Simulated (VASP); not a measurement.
# Tm2I3 (P4/mmm) in VASP: relaxation of cell and atoms with PBE

Aim: the relaxation of cell and atoms of Tm2I3 with PBE.

All numbers are computed with VASP 6.6.1; they aren't measurements. Logs are shortened: lines on timing, memory, paths and dates and some standing lists are left out, and cuts for length are marked.

## 1. The cell of the first run

The structure is tetragonal, space group P4/mmm (No. 123). The conventional cell has a = 4.516 Å, b = 4.516 Å, c = 14.027 Å, α = 90.00°, β = 90.00°, γ = 90.00°. Within 4.3 Å of Tm (site symmetry 4/mmm) lie 4 Tm at 3.19 Å and 8 I at 4.24 Å. Tm (site symmetry 4/mmm) has 2 I at 2.79 Å and 4 Tm at 3.19 Å within 3.7 Å. Within 3.7 Å of I (site symmetry 4mm) lie 1 Tm at 2.79 Å. I (site symmetry 4/mmm) has 6 I at 4.22 to 4.52 Å within 5.5 Å.

The cell was generated, and may not be a known phase.

## 2. Relaxation of cell and atoms, PBE

INCAR

```
SYSTEM = Tm2I3
  PREC = Accurate
  ENCUT = 500
  EDIFF = 1E-7
  ISMEAR = 0
  SIGMA = 0.1
  LREAL = .False.
  LASPH = .True.
  NELM = 200
  ALGO = Normal
  ISIF = 3
  LWAVE = .False.
  LCHARG = .False.
  GGA = PE
  IBRION = 2
  NSW = 100
  EDIFFG = -0.01
  GGA_COMPAT = .False.
  NELMIN = 4
  LMAXMIX = 6
```

KPOINTS

```
regular mesh
0
Gamma
  8 8 4
  0 0 0
```

POSCAR

```
Tm2I3
1.0
    4.5160660999      0.0000000000      0.0000000000
    0.0000000000      4.5160660999      0.0000000000
    0.0000000000      0.0000000000     14.0269837390
Tm I
2 3
Direct
    0.0000000000      0.0000000000      0.0000000000
    0.5000000000      0.5000000000      0.0000000000
    0.5000000000      0.5000000000      0.8011194324
    0.5000000000      0.5000000000      0.1988805676
    0.5000000000      0.5000000000      0.5000000000
```

Potentials or basis: VASP PAW PBE potentials, release 64 (Tm_3, I), 4f in core.

The run is started by

```bash
$ cat potpaw_PBE.64/Tm_3/POTCAR potpaw_PBE.64/I/POTCAR > POTCAR
$ mpirun -np 1 vasp_std > vasp.out
```

OUTCAR:

```text
SYSTEM = Tm2I3
   PREC = Accurate
   ENCUT = 500
   EDIFF = 1E-7
   ISMEAR = 0
   LREAL = .False.
   LASPH = .True.
   NELM = 200
   ISIF = 3
   GGA = PE
   IBRION = 2
   NSW = 100
   EDIFFG = -0.01
   NELMIN = 4

 ion  position               nearest neighbor table
   1  0.000  0.000  0.000-   2 3.19   2 3.19   2 3.19   2 3.19
   2  0.500  0.500  0.000-   3 2.79   4 2.79   1 3.19   1 3.19   1 3.19   1 3.19
   3  0.500  0.500  0.801-   2 2.79
   4  0.500  0.500  0.199-   2 2.79
   5  0.500  0.500  0.500-

  LATTYP: Found a simple tetragonal cell.
 ALAT       =     4.5160660999
 C/A-ratio  =     3.1060182532

  Lattice vectors:

 A1 = (   4.5160660999,   0.0000000000,   0.0000000000)
 A2 = (   0.0000000000,   4.5160660999,   0.0000000000)
 A3 = (   0.0000000000,   0.0000000000,  14.0269837390)

Analysis of symmetry for initial positions (statically):
=====================================================================
 Subroutine PRICEL returns:
 Original cell was already a primitive cell.

 Routine SETGRP: Setting up the symmetry group for a
 simple tetragonal supercell.

 Subroutine GETGRP returns: Found 16 space group operations
 (whereof 16 operations were pure point group operations)
 out of a pool of 16 trial point group operations.

The static configuration has the point symmetry D_4h.

Analysis of symmetry for dynamics (positions and initial velocities):
=====================================================================
 Subroutine PRICEL returns:
 Original cell was already a primitive cell.

 Routine SETGRP: Setting up the symmetry group for a
 simple tetragonal supercell.

 Subroutine GETGRP returns: Found 16 space group operations
 (whereof 16 operations were pure point group operations)
 out of a pool of 16 trial point group operations.

The dynamic configuration has the point symmetry D_4h.

 Subroutine INISYM returns: Found 16 space group operations
 (whereof 16 operations are pure point group operations),
 and found     1 'primitive' translations

----------------------------------------------------------------------------------------

                                     Primitive cell

  volume of cell :     286.0783

  direct lattice vectors                    reciprocal lattice vectors
     4.516066100  0.000000000  0.000000000     0.221431657  0.000000000  0.000000000
     0.000000000  4.516066100  0.000000000     0.000000000  0.221431657  0.000000000
     0.000000000  0.000000000 14.026983739     0.000000000  0.000000000  0.071291164

[... 99 lines left out ...]
   PSTRESS=    0.0 pullay stress
   NELECT =      39.0000    total number of electrons
   NUPDOWN=      -1.0000    fix difference up-down
   EMIN   =  10.00;   EMAX   =-10.00  energy-range for DOS
   EFERMI =   0.00;   METHOD = LEGACY
   ISMEAR =     0;   SIGMA  =   0.10  broadening in eV -4-tet -1-fermi 0-gaus
   EFERMI_NEDOS =   21; number of points for ismear=-14 and -15
   IALGO  =     38    algorithm
   IMIX   =      4    mixing-type and parameters
     AMIX     =   0.40;   BMIX     =  1.00
     AMIX_MAG =   1.60;   BMIX_MAG =  1.00
  volume/ion in A,a.u.               =      57.22       386.11
  Fermi-wavevector in a.u.,A,eV,Ry     =   0.842561  1.592210  9.658901  0.709909
  Thomas-Fermi vector in A             =   1.957287
   LORBIT       =      0    0 simple, 1 ext, 2 COOP (PROOUT), +10 PAW based schemes
   GGA     = PE    functional components
   LHFCALC =     F    Hartree Fock is set to
   AEXX    =    0.0000 exact exchange contribution
   IVDW    =     0    specifies the selected vdW correction
   LEPSILON=     F    determine dielectric tensor
   LRPA    =     F    only Hartree local field effects (RPA)
 conjugate gradient relaxation of ions
 non-spin polarized calculation
 Gauss-broadening in eV      SIGMA  =   0.10
  energy-cutoff  :      500.00
  volume of cell :      286.08
 maximum number of plane-waves:      7311
 NGX is ok and might be reduce to    36
   NGX = 17   NGY = 17   NGZ = 51

--------------------------------------- Ionic step        1  -------------------------------------------

 number of electron      38.9999996 magnetization

 Free energy of the ion-electron system (eV)
  ---------------------------------------------------
  ext. energy  EPLUGINS =         0.00000000
  ---------------------------------------------------
  free energy    TOTEN  =       -13.53791129 eV

  energy without entropy =      -13.49697571  energy(sigma->0) =      -13.51744350

------------------------ aborting loop because EDIFF is reached ----------------------------------------

  FORCE on cell =-STRESS in cart. coord.  units (eV):
  Direction    XX          YY          ZZ          XY          YZ          ZX
  --------------------------------------------------------------------------------------
  -------------------------------------------------------------------------------------
  Total        0.1387963      0.1387963      0.3261780      0.0000000     -0.0000000     -0.0000000
  in kB        0.7773265      0.7773265      1.8267553      0.0000000     -0.0000000     -0.0000000
  external PRESSURE =       1.1271361 kB  Pullay stress =       0.0000000 kB
[... 143 lines left out ...]
--------------------------------------- Ionic step        5  -------------------------------------------

 number of electron      38.9999996 magnetization

 Free energy of the ion-electron system (eV)
  ---------------------------------------------------
  ext. energy  EPLUGINS =         0.00000000
  ---------------------------------------------------
  free energy    TOTEN  =       -13.53870059 eV

  energy without entropy =      -13.49733606  energy(sigma->0) =      -13.51801832

 E-fermi :  -0.2030     XC(G=0):  -6.6002

 val. band max:       -0.2057235310   @ k =   0.3750   0.1250   0.0000
 cond. band min:      -0.1878366746   @ k =   0.5000   0.1250   0.5000
 fundamental gap:      0.0178868564
 Fermi energy:        -0.2030197942

 k-point     1 :       0.0000    0.0000    0.0000
  band No.  band energies     occupation
      1     -27.1507      2.00000
      2     -26.7747      2.00000
      3     -26.7747      2.00000
      4     -25.2696      2.00000
      5     -25.2511      2.00000
      6     -25.2511      2.00000
[... 613 lines left out ...]
     22       1.2858      0.00000
     23       1.3000      0.00000

 [... further k-points ...]

------------------------ aborting loop because EDIFF is reached ----------------------------------------

  FORCE on cell =-STRESS in cart. coord.  units (eV):
  Direction    XX          YY          ZZ          XY          YZ          ZX
  --------------------------------------------------------------------------------------
  -------------------------------------------------------------------------------------
  Total        0.0061216      0.0061216      0.0047899      0.0000000      0.0000000      0.0000000
  in kB        0.0340167      0.0340167      0.0266167      0.0000000      0.0000000      0.0000000
  external PRESSURE =       0.0315500 kB  Pullay stress =       0.0000000 kB
[... 20 lines left out ...]
  FREE ENERGIE OF THE ION-ELECTRON SYSTEM (eV)
  ---------------------------------------------------
  free  energy   TOTEN  =       -13.5387005872 eV

  energy  without entropy=      -13.4973360621  energy(sigma->0) =      -13.51801832

 reached required accuracy - stopping structural energy minimisation
```

OSZICAR:

```text
N       E                     dE             d eps       ncg     rms          rms(c)
DAV:   1     0.301497132509E+03    0.30150E+03   -0.14826E+04  2302   0.131E+03
DAV:   2     0.229476066858E+02   -0.27855E+03   -0.27481E+03  3133   0.416E+02
DAV:   3    -0.116127705186E+02   -0.34560E+02   -0.33440E+02  2780   0.923E+01
DAV:   4    -0.145936373919E+02   -0.29809E+01   -0.29562E+01  3176   0.328E+01
[... 57 lines left out ...]
DAV:   6    -0.135387015293E+02    0.32022E-05   -0.71060E-06  3294   0.164E-02    0.128E-02
DAV:   7    -0.135387006128E+02    0.91644E-06   -0.10254E-06  2983   0.720E-03    0.486E-03
DAV:   8    -0.135387004104E+02    0.20240E-06   -0.64611E-07  2887   0.510E-03    0.288E-03
DAV:   9    -0.135387005474E+02   -0.13693E-06   -0.67210E-08  1742   0.191E-03    0.112E-03
DAV:  10    -0.135387005872E+02   -0.39850E-07   -0.24913E-08  1728   0.157E-03
   5 F= -.13538701E+02 E0= -.13518018E+02  d E =-.230577E-03
```

Run time: 23 min. Hardware: 1 thread of Intel Xeon 6975P-C (Granite Rapids), shared host; peak memory 0.59 GiB.

Results:

| Property | Result |
| --- | --- |
| Free energy | -13.5387 eV |
| Relaxed volume | 57.67 Å³/atom |
| Relaxed cell | a = 4.529 Å, b = 4.529 Å, c = 14.056 Å, α = 90.00°, β = 90.00°, γ = 90.00° |
| Space group after relaxing (to 0.1 Å) | P4/mmm (No. 123) |
| Energy gained by relaxing | 0.2 meV/atom |
| Ionic steps | 5 |
| Pressure after relaxing | 0.0 GPa |
| Largest force after relaxing | 0.007 eV/Å |
| Band gap on the k mesh | zero (an odd number of electrons rules out a gap without spin polarisation) |

Forces on the atoms (eV/Å):
```
Tm   0.000  0.000  0.000
Tm   0.000  0.000  0.000
I    0.000  0.000  0.007
I    0.000  0.000 -0.007
I    0.000  0.000  0.000
```

Step by step:
```csv
step,energy change (eV),largest force (eV/Å),pressure (GPa),volume (Å³)
1,0.0000,0.0465,0.11,286.08
2,-0.0005,0.0461,-0.01,287.75
3,-0.0006,0.0183,0.03,287.24
4,-0.0007,0.0120,0.01,287.86
5,-0.0008,0.0069,0.00,288.33
```

Final structure:
```yaml
crystal:
  lattice:
    - [4.52905, 0.00000, 0.00000]
    - [0.00000, 4.52905, 0.00000]
    - [0.00000, 0.00000, 14.05633]
  atoms:
    - { symbol: Tm, position: [0.00000, 0.00000, 0.00000] }
    - { symbol: Tm, position: [0.50000, 0.50000, 0.00000] }
    - { symbol: I, position: [0.50000, 0.50000, 0.80107] }
    - { symbol: I, position: [0.50000, 0.50000, 0.19893] }
    - { symbol: I, position: [0.50000, 0.50000, 0.50000] }
```

Levels at points of the mesh, in eV from the Fermi level:
| k point | band 18 | band 19 | band 20 | band 21 | band 22 | band 23 |
| --- | --- | --- | --- | --- | --- | --- |
| (0.00, 0.00, 0.00) | -0.37 | -0.19 | 0.07 | 0.07 | 1.40 | 1.69 |
| (0.50, 0.00, 0.00) | -0.44 | -0.23 | 0.18 | 1.45 | 1.67 | 1.82 |
| (0.50, 0.50, 0.00) | -0.77 | -0.44 | -0.05 | 0.88 | 0.88 | 1.53 |
| (0.00, 0.00, 0.50) | -0.42 | -0.19 | 0.07 | 0.07 | 1.40 | 1.69 |
| (0.50, 0.00, 0.50) | -0.54 | -0.18 | 0.18 | 1.42 | 1.67 | 1.82 |
| (0.50, 0.50, 0.50) | -0.78 | -0.49 | -0.09 | 0.88 | 0.88 | 1.53 |

Caveat: spin-orbit coupling is left out, which moves the levels of the heavy elements; this functional lacks dispersion, which binds layers or chains, so the pressure and a relaxed spacing across them are unreliable; the 4f electrons are frozen in the core, so they carry no moment and show no levels; an odd number of electrons without spin polarisation forces a metal; a magnetic or distorted state may lie lower; the run has no spin polarisation.
